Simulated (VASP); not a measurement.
Wanted: the native input for a VASP 6.6.1 run.

```yaml
Task: single point
Functional: r2SCAN
Potentials_or_basis: VASP PAW PBE potentials, release 64 (Ta_sv_GW, N)
Cutoff: 770 eV
k_mesh: 12 × 12 × 6
Occupations: gaussian, width 0.01 eV
Spin: no spin polarisation
Dipole_correction: no
Further_INCAR_settings: ALGO = Normal; EDIFF = 1e-06; NBANDS = 26
```

TaN:

```xyz
4
Lattice="3.1338 0.0000 0.0000 -1.5669 2.7140 0.0000 0.0000 0.0000 6.0892" Properties=species:S:1:pos:R:3 pbc="T T T"
Ta    0.0000    1.8093    0.1910
Ta    1.5669    0.9047    3.2356
N     0.0000    1.8093    2.1533
N     1.5669    0.9047    5.1979
```

One way to write it, as run:

POSCAR

```
TaN
1.0
    3.1338393787      0.0000000000      0.0000000000
   -1.5669196894      2.7139845133      0.0000000000
    0.0000000000      0.0000000000      6.0892219066
Ta N
2 2
Direct
    0.3333333333      0.6666666667      0.0313700747
    0.6666666667      0.3333333333      0.5313700747
    0.3333333333      0.6666666667      0.3536299253
    0.6666666667      0.3333333333      0.8536299253
```

INCAR.step1

```
SYSTEM = TaN
  ALGO = Normal
  EDIFF = 1E-5
  ENCUT = 770
  GGA = PE
  GGA_COMPAT = .FALSE.
  ISMEAR = 0
  LASPH = .TRUE.
  LCHARG = .FALSE.
  LREAL = .FALSE.
  LWAVE = .TRUE.
  NBANDS = 26
  NELM = 120
  PREC = Accurate
  SIGMA = 0.01
```

INCAR.step2

```
SYSTEM = TaN
  ALGO = Normal
  EDIFF = 1E-6
  ENCUT = 770
  GGA_COMPAT = .FALSE.
  ISIF = 2
  ISMEAR = 0
  ISTART = 1
  LASPH = .TRUE.
  LCHARG = .FALSE.
  LMIXTAU = .TRUE.
  LREAL = .FALSE.
  LWAVE = .FALSE.
  METAGGA = R2SCAN
  NBANDS = 26
  NELM = 120
  PREC = Accurate
  SIGMA = 0.01
```

KPOINTS

```
k-points
0
G
  12 12 6
  0 0 0
```

Potentials or basis: VASP PAW PBE potentials, release 64 (Ta_sv_GW, N).

Launch:

```sh
$ cat potpaw_PBE.64/Ta_sv_GW/POTCAR potpaw_PBE.64/N/POTCAR > POTCAR
$ cp INCAR.step1 INCAR
$ mpirun -np 1 vasp_std > vasp.out
$ cp INCAR.step2 INCAR
$ mpirun -np 1 vasp_std > vasp.out
```

Results of the run:

```
Pressure               : 0.2 GPa
Largest force          : 0.035 eV/Å
Band gap on the k mesh : zero (bands 18 and 19 overlap by 0.17 eV)
```

Caveat: the PAW data sets were made with another functional, which shifts forces and pressure a little; spin-orbit coupling is left out, which moves the levels of the heavy elements.

Wall time 20 min on 1 thread of Intel(R) Xeon(R) Platinum 8375C CPU @ 2.90GHz (Ice Lake), with other jobs on the host, peak memory 0.31 GiB.
